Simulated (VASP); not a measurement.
# SnO2 (P4_2/mnm) in VASP: a series of runs

SnO2 is run at these levels: PBE; tasks: single point.

Everything below comes from runs of VASP 6.6.1. Logs are shortened: lines on timing, memory, paths and dates and some standing lists are left out, and cuts for length are marked.

**1. The cell of the first run**

Symmetry: P4_2/mnm, No. 136, tetragonal system. The conventional cell has a = 4.935 Å, b = 4.935 Å, c = 3.223 Å, α = 90.00°, β = 90.00°, γ = 90.00°. Within 2.8 Å of Sn (site symmetry mmm) lie 6 O at 2.10 to 2.15 Å. O (site symmetry m2m) has 3 Sn at 2.10 to 2.15 Å and 1 O at 2.68 Å within 2.8 Å.

**2. Single point, PBE (13.08 Å³/atom)**

Input file INCAR:

```
ALGO = Normal
EDIFF = 1E-6
ENCUT = 520
GGA = PE
ISIF = 2
ISMEAR = 0
LASPH = T
LCHARG = F
LREAL = F
LWAVE = F
NBANDS = 35
NELM = 80
PREC = Accurate
SIGMA = 0.05
```

Input file KPOINTS:

```
k-points
0
Gamma
  6 6 10
```

Input file POSCAR:

```
SnO2
1.0
    4.9350617960      0.0000000000      0.0000000000
    0.0000000000      4.9350757635      0.0000000000
    0.0000000000      0.0000000000      3.2225953528
Sn O
2 4
Direct
    0.5000000000      0.5000000000      0.5000000000
    0.0000000000      0.0000000000      0.0000000000
    0.3076582237      0.3076790619      0.0000000000
    0.8076582237      0.1923209381      0.5000000000
    0.1923417763      0.8076790619      0.5000000000
    0.6923417763      0.6923209381      0.0000000000
```

Potentials or basis: VASP PAW PBE potentials, release 64 (Sn_d, O).

The run is started by

```sh
cat potpaw_PBE.64/Sn_d/POTCAR potpaw_PBE.64/O/POTCAR > POTCAR
mpirun -np 1 vasp_std > vasp.out
```

OUTCAR:

```text
EDIFF = 1E-6
   ENCUT = 520
   GGA = PE
   ISIF = 2
   ISMEAR = 0
   LASPH = T
   LREAL = F
   NELM = 80
   PREC = Accurate

 ion  position               nearest neighbor table
   1  0.500  0.500  0.500-   6 2.10   6 2.10   3 2.10   3 2.10   4 2.15   5 2.15
   2  0.000  0.000  0.000-   5 2.10   5 2.10   4 2.10   4 2.10   3 2.15   6 2.15
   3  0.308  0.308  0.000-   1 2.10   1 2.10   2 2.15
   4  0.808  0.192  0.500-   2 2.10   2 2.10   1 2.15
   5  0.192  0.808  0.500-   2 2.10   2 2.10   1 2.15
   6  0.692  0.692  0.000-   1 2.10   1 2.10   2 2.15

  LATTYP: Found a simple tetragonal cell.
 ALAT       =     4.9350617960
 C/A-ratio  =     0.6530000000

  Lattice vectors:

 A1 = (   4.9350617960,   0.0000000000,   0.0000000000)
 A2 = (   0.0000000000,   4.9350757635,   0.0000000000)
 A3 = (   0.0000000000,   0.0000000000,   3.2225953528)

Analysis of symmetry for initial positions (statically):
=====================================================================
 Subroutine PRICEL returns:
 Original cell was already a primitive cell.

 Routine SETGRP: Setting up the symmetry group for a
 simple tetragonal supercell.

 Subroutine GETGRP returns: Found  8 space group operations
 (whereof  4 operations were pure point group operations)
 out of a pool of 16 trial point group operations.

The static configuration has the point symmetry C_2h.
 The point group associated with its full space group is D_2h.

Analysis of symmetry for dynamics (positions and initial velocities):
=====================================================================
 Subroutine PRICEL returns:
 Original cell was already a primitive cell.

 Routine SETGRP: Setting up the symmetry group for a
 simple tetragonal supercell.

 Subroutine GETGRP returns: Found  8 space group operations
 (whereof  4 operations were pure point group operations)
 out of a pool of 16 trial point group operations.

The dynamic configuration has the point symmetry C_2h.
 The point group associated with its full space group is D_2h.

 Subroutine INISYM returns: Found  8 space group operations
 (whereof  4 operations are pure point group operations),
 and found     1 'primitive' translations

----------------------------------------------------------------------------------------

                                     Primitive cell

  volume of cell :      78.4860

  direct lattice vectors                    reciprocal lattice vectors
     4.935061796  0.000000000  0.000000000     0.202631708  0.000000000  0.000000000
     0.000000000  4.935075764  0.000000000     0.000000000  0.202631134  0.000000000
     0.000000000  0.000000000  3.222595353     0.000000000  0.000000000  0.310308894

  length of vectors
     4.935061796  4.935075764  3.222595353     0.202631708  0.202631134  0.310308894

  position of ions in fractional coordinates (direct lattice)
     0.500000000  0.500000000  0.500000000
     0.000000000  0.000000000  0.000000000
     0.307658224  0.307679062  0.000000000
     0.807658224  0.192320938  0.500000000
     0.192341776  0.807679062  0.500000000
     0.692341776  0.692320938  0.000000000

  ion indices of the primitive-cell ions
   primitive index   ion index
                 1           1
                 2           2
                 3           3
                 4           4
                 5           5
                 6           6

----------------------------------------------------------------------------------------

 KPOINTS: k-points

Automatic generation of k-mesh.
 Grid dimensions read from file:
 generate k-points for:    6    6   10

 Generating k-lattice:

  Cartesian coordinates                     Fractional coordinates (reciprocal lattice)
     0.033771951  0.000000000  0.000000000     0.166666667  0.000000000  0.000000000
     0.000000000  0.033771856  0.000000000     0.000000000  0.166666667  0.000000000
     0.000000000  0.000000000  0.031030889     0.000000000  0.000000000  0.100000000

  Length of vectors
     0.033771951  0.033771856  0.031030889

  Shift w.r.t. Gamma in fractional coordinates (k-lattice)
     0.000000000  0.000000000  0.000000000

 Subroutine IBZKPT returns following result:
 ===========================================

 Found     96 irreducible k-points:

 Following reciprocal coordinates:
            Coordinates               Weight
  0.000000  0.000000  0.000000      1.000000
  0.166667  0.000000  0.000000      2.000000
  0.000000  0.166667  0.000000      2.000000
  0.333333  0.000000  0.000000      2.000000
  0.000000  0.333333  0.000000      2.000000
  0.500000  0.000000  0.000000      1.000000
[... 16 lines left out ...]
  0.000000  0.500000  0.100000      2.000000
  0.166667  0.166667  0.100000      8.000000
 [... further k-points ...]
   k-points           NKPTS =     96   k-points in BZ     NKDIM =     96   number of bands    NBANDS=     35
   number of dos      NEDOS =    301   number of ions     NIONS =      6
   total plane-waves  NPLWV =  38400
   dimension x,y,z NGX =    40 NGY =   40 NGZ =   24
   dimension x,y,z NGXF=    80 NGYF=   80 NGZF=   48
   ions per type =               2   4
   NGX,Y,Z   is equivalent  to a cutoff of  13.47, 13.47, 12.38 a.u.
   NGXF,Y,Z  is equivalent  to a cutoff of  26.95, 26.95, 24.76 a.u.
 SYSTEM =  unknown system
   PREC   = accura    normal or accurate (medium, high low for compatibility)
   ISTART =      0    job   : 0-new  1-cont  2-samecut
   ICHARG =      2    charge: 1-file 2-atom 10-const
   ISPIN  =      1    spin polarized calculation?
   LNONCOLLINEAR =      F non collinear calculations
   LSORBIT =      F    spin-orbit coupling
   LASPH  =      T    aspherical Exc in radial PAW
   ENCUT  =  520.0 eV  38.22 Ry    6.18 a.u.   9.18  9.18  5.99*2*pi/ulx,y,z
   NELM   =     80;   NELMIN=  2; NELMDL= -5     # of ELM steps
   EDIFF  = 0.1E-05   stopping-criterion for ELM
   LREAL  =      F    real-space projection
   EDIFFG = 0.1E-04   stopping-criterion for IOM
   NSW    =      0    number of steps for IOM
   IBRION =     -1    ionic relax: 0-MD 1-quasi-New 2-CG
   NFREE  =      0    steps in history (QN), initial steepest desc. (CG)
   ISIF   =      2    stress and relaxation
   ISYM   =      2    0-nonsym 1-usesym 2-fastsym
   POTIM  = 0.5000    time-step for ionic-motion
   TEBEG  =    0.0;   TEEND  =   0.0 temperature during run
   PSTRESS=    0.0 pullay stress
   NELECT =      52.0000    total number of electrons
   NUPDOWN=      -1.0000    fix difference up-down
   EMIN   =  10.00;   EMAX   =-10.00  energy-range for DOS
   EFERMI =   0.00;   METHOD = LEGACY
   ISMEAR =     0;   SIGMA  =   0.05  broadening in eV -4-tet -1-fermi 0-gaus
   EFERMI_NEDOS =   21; number of points for ismear=-14 and -15
   IALGO  =     38    algorithm
   IMIX   =      4    mixing-type and parameters
     AMIX     =   0.40;   BMIX     =  1.00
     AMIX_MAG =   1.60;   BMIX_MAG =  1.00
  volume/ion in A,a.u.               =      13.08        88.27
  Fermi-wavevector in a.u.,A,eV,Ry     =   1.427179  2.696978 27.712902  2.036841
  Thomas-Fermi vector in A             =   2.547377
   LORBIT       =      0    0 simple, 1 ext, 2 COOP (PROOUT), +10 PAW based schemes
   GGA     = PE    functional components
   LHFCALC =     F    Hartree Fock is set to
   AEXX    =    0.0000 exact exchange contribution
   IVDW    =     0    specifies the selected vdW correction
   LEPSILON=     F    determine dielectric tensor
   LRPA    =     F    only Hartree local field effects (RPA)
 non-spin polarized calculation
 Gauss-broadening in eV      SIGMA  =   0.05
  energy-cutoff  :      520.00
  volume of cell :       78.49
 maximum number of plane-waves:      2132
 NGX is ok and might be reduce to    40

 number of electron      51.9999998 magnetization

 Free energy of the ion-electron system (eV)
  ---------------------------------------------------
  ext. energy  EPLUGINS =         0.00000000
  ---------------------------------------------------
  free energy    TOTEN  =       -37.25742303 eV

  energy without entropy =      -37.25742303  energy(sigma->0) =      -37.25742303

 E-fermi :   5.2757     XC(G=0): -10.7573

 val. band max:        5.0786930533   @ k =   0.0000   0.0000   0.0000
 cond. band min:       5.4830815490   @ k =   0.0000   0.0000   0.0000
 fundamental gap:      0.4043884956
 Fermi energy:         5.2756944585

 k-point     1 :       0.0000    0.0000    0.0000
  band No.  band energies     occupation
      1     -15.9254      2.00000
      2     -15.3817      2.00000
      3     -15.1676      2.00000
      4     -15.1398      2.00000
      5     -15.1398      2.00000
      6     -15.0685      2.00000
[... 27 lines left out ...]
     34      15.9142      0.00000
     35      17.0272      0.00000

 k-point     2 :       0.1667    0.0000    0.0000
  band No.  band energies     occupation
      1     -15.8934      2.00000
      2     -15.4163      2.00000
      3     -15.1660      2.00000
      4     -15.1386      2.00000
      5     -15.1386      2.00000
      6     -15.0891      2.00000
[... 27 lines left out ...]
     34      16.1383      0.00000
     35      17.0214      0.00000

 k-point     3 :       0.0000    0.1667    0.0000
  band No.  band energies     occupation
      1     -15.8934      2.00000
      2     -15.4163      2.00000
      3     -15.1660      2.00000
      4     -15.1386      2.00000
      5     -15.1386      2.00000
      6     -15.0891      2.00000
[... 27 lines left out ...]
     34      16.1381      0.00000
     35      17.0211      0.00000

 k-point     4 :       0.3333    0.0000    0.0000
  band No.  band energies     occupation
      1     -15.8019      2.00000
      2     -15.5211      2.00000
      3     -15.1608      2.00000
      4     -15.1363      2.00000
      5     -15.1362      2.00000
      6     -15.1267      2.00000
[... 27 lines left out ...]
     34      16.6917      0.00000
     35      17.0346      0.00000

 k-point     5 :       0.0000    0.3333    0.0000
  band No.  band energies     occupation
      1     -15.8019      2.00000
      2     -15.5211      2.00000
      3     -15.1608      2.00000
      4     -15.1363      2.00000
      5     -15.1362      2.00000
      6     -15.1267      2.00000
[... 638 lines left out ...]
 k-point    22 :       0.5000    0.0000    0.1000
  band No.  band energies     occupation
      1     -15.6394      2.00000
      2     -15.6394      2.00000
      3     -15.2192      2.00000
      4     -15.2192      2.00000
      5     -15.1165      2.00000
      6     -15.1165      2.00000
[... 27 lines left out ...]
     34      16.8983      0.00000
     35      17.0690      0.00000

 k-point    23 :       0.0000    0.5000    0.1000
  band No.  band energies     occupation
      1     -15.6394      2.00000
      2     -15.6394      2.00000
      3     -15.2192      2.00000
      4     -15.2192      2.00000
      5     -15.1165      2.00000
      6     -15.1165      2.00000
[... 27 lines left out ...]
     34      16.9134      0.00000
     35      17.0688      0.00000

 k-point    24 :       0.1667    0.1667    0.1000
  band No.  band energies     occupation
      1     -15.8289      2.00000
      2     -15.4203      2.00000
      3     -15.2180      2.00000
      4     -15.2159      2.00000
      5     -15.1456      2.00000
      6     -15.0862      2.00000
[... 27 lines left out ...]
     34      16.4901      0.00000
     35      17.0010      0.00000

 [... further k-points ...]

------------------------ aborting loop because EDIFF is reached ----------------------------------------

  FORCE on cell =-STRESS in cart. coord.  units (eV):
  Direction    XX          YY          ZZ          XY          YZ          ZX
  --------------------------------------------------------------------------------------
  -------------------------------------------------------------------------------------
  Total       -2.8242868     -2.8239901     -1.2388314      0.0000000      0.0000000      0.0000000
  in kB      -57.6536998    -57.6476428    -25.2889388      0.0000000      0.0000000      0.0000000
  external PRESSURE =     -46.8634271 kB  Pullay stress =       0.0000000 kB

 VOLUME and BASIS-vectors are now :
 -----------------------------------------------------------------------------
  energy-cutoff  :      520.00
  volume of cell :       78.49
      direct lattice vectors                 reciprocal lattice vectors
     4.935061796  0.000000000  0.000000000     0.202631708  0.000000000  0.000000000
     0.000000000  4.935075764  0.000000000     0.000000000  0.202631134  0.000000000
     0.000000000  0.000000000  3.222595353     0.000000000  0.000000000  0.310308894

 POSITION                                       TOTAL-FORCE (eV/Angst)
 -----------------------------------------------------------------------------------
      2.46753      2.46754      1.61130         0.000000      0.000000      0.000000
      0.00000      0.00000      0.00000         0.000000      0.000000      0.000000
      1.51831      1.51842      0.00000        -0.020164     -0.020258      0.000000
      3.98584      0.94912      1.61130        -0.020164      0.020258      0.000000
      0.94922      3.98596      1.61130         0.020164     -0.020258      0.000000
      3.41675      3.41666      0.00000         0.020164      0.020258      0.000000
 -----------------------------------------------------------------------------------
    total drift:                               -0.000000      0.000000      0.000000

  FREE ENERGIE OF THE ION-ELECTRON SYSTEM (eV)
  ---------------------------------------------------
  free  energy   TOTEN  =       -37.2574230291 eV

  energy  without entropy=      -37.2574230291  energy(sigma->0) =      -37.25742303
```

Wall time 81 s (1 thread of Intel Xeon 6975P-C (Granite Rapids), shared host); peak memory 0.33 GiB.

Results:

- Free energy: -37.2574 eV
- Pressure: -4.7 GPa
- Largest force: 0.029 eV/Å
- Band gap on the k mesh: 0.40 eV

Forces in eV/Å, atoms in the order of the input:
```
Sn   0.000  0.000  0.000
Sn   0.000  0.000  0.000
O   -0.020 -0.020  0.000
O   -0.020  0.020  0.000
O    0.020 -0.020  0.000
O    0.020  0.020  0.000
```

Stress tensor (GPa, compression positive):
```
-5.77  0.00  0.00
 0.00 -5.76  0.00
 0.00  0.00 -2.53
```

Caveat: the cell stands under tension; semilocal functionals underestimate gaps, and a narrow one can read as zero; spin-orbit coupling is left out, which moves the levels of the heavy elements.

**3. Single point, PBE (13.08 Å³/atom)**

Input file INCAR:

```
PREC = Accurate
ENCUT = 520
EDIFF = 1E-6
ISMEAR = 0
SIGMA = 0.05
LREAL = False
LASPH = True
NELM = 80
ALGO = Normal
ISIF = 2
LWAVE = False
LCHARG = False
GGA = PE
NBANDS = 35
```

Input file KPOINTS:

```
regular mesh
0
Gamma
  6 6 10
```

Input file POSCAR:

```
SnO2
1.0
    4.8480371912      0.0000000000      0.0000000000
    0.0000000000      4.8480509124      0.0000000000
    0.0000000000      0.0000000000      3.3393280173
Sn O
2 4
Direct
    0.5000000000      0.5000000000      0.5000000000
    0.0000000000      0.0000000000      0.0000000000
    0.3076861885      0.3077071811      0.0000000000
    0.8076861885      0.1922928189      0.5000000000
    0.1923138115      0.8077071811      0.5000000000
    0.6923138115      0.6922928189      0.0000000000
```

Potentials or basis: VASP PAW PBE potentials, release 64 (Sn_d, O).

The run is started by

```sh
cat potpaw_PBE.64/Sn_d/POTCAR potpaw_PBE.64/O/POTCAR > POTCAR
mpirun -np 1 vasp_std > vasp.out
```

It took 81 s on 1 thread of Intel Xeon 6975P-C (Granite Rapids), shared host; peak memory 0.31 GiB.

It converged, with:

```yaml
Free_energy: -37.2293 eV
Pressure: -6.6 GPa
Largest_force: 0.013 eV/Å
Band_gap_on_the_k_mesh: 0.18 eV
```

Forces on the atoms (eV/Å):
```
Sn   0.000  0.000  0.000
Sn   0.000  0.000  0.000
O   -0.009 -0.009  0.000
O   -0.009  0.009  0.000
O    0.009 -0.009  0.000
O    0.009  0.009  0.000
```

Stress tensor (GPa, compression positive):
```
 -4.50   0.00   0.00
  0.00  -4.50   0.00
  0.00   0.00 -10.70
```

Levels at points of the mesh, in eV from the valence-band top:
```
           k point  band 24  band 25  band 26  band 27  band 28  band 29
(0.00, 0.00, 0.00)    -0.67    -0.67     0.00     0.18     5.08     5.69
(0.50, 0.00, 0.00)    -1.25    -0.56    -0.56     3.47     3.47     6.39
(0.00, 0.50, 0.00)    -1.25    -0.56    -0.56     3.47     3.47     6.39
(0.50, 0.50, 0.00)    -1.39    -0.76    -0.76     3.76     3.76     6.75
(0.00, 0.00, 0.50)    -1.44    -1.12    -1.12     5.14     5.14     9.15
(0.50, 0.00, 0.50)    -0.93    -0.72    -0.72     5.41     5.41     7.41
(0.00, 0.50, 0.50)    -0.93    -0.72    -0.72     5.41     5.41     7.41
(0.50, 0.50, 0.50)    -0.86    -0.70    -0.70     4.03     4.03     8.39
```

Caveat: the stress differs along the axes, from -11 to -5 GPa; semilocal functionals underestimate gaps, and a narrow one can read as zero; spin-orbit coupling is left out, which moves the levels of the heavy elements.
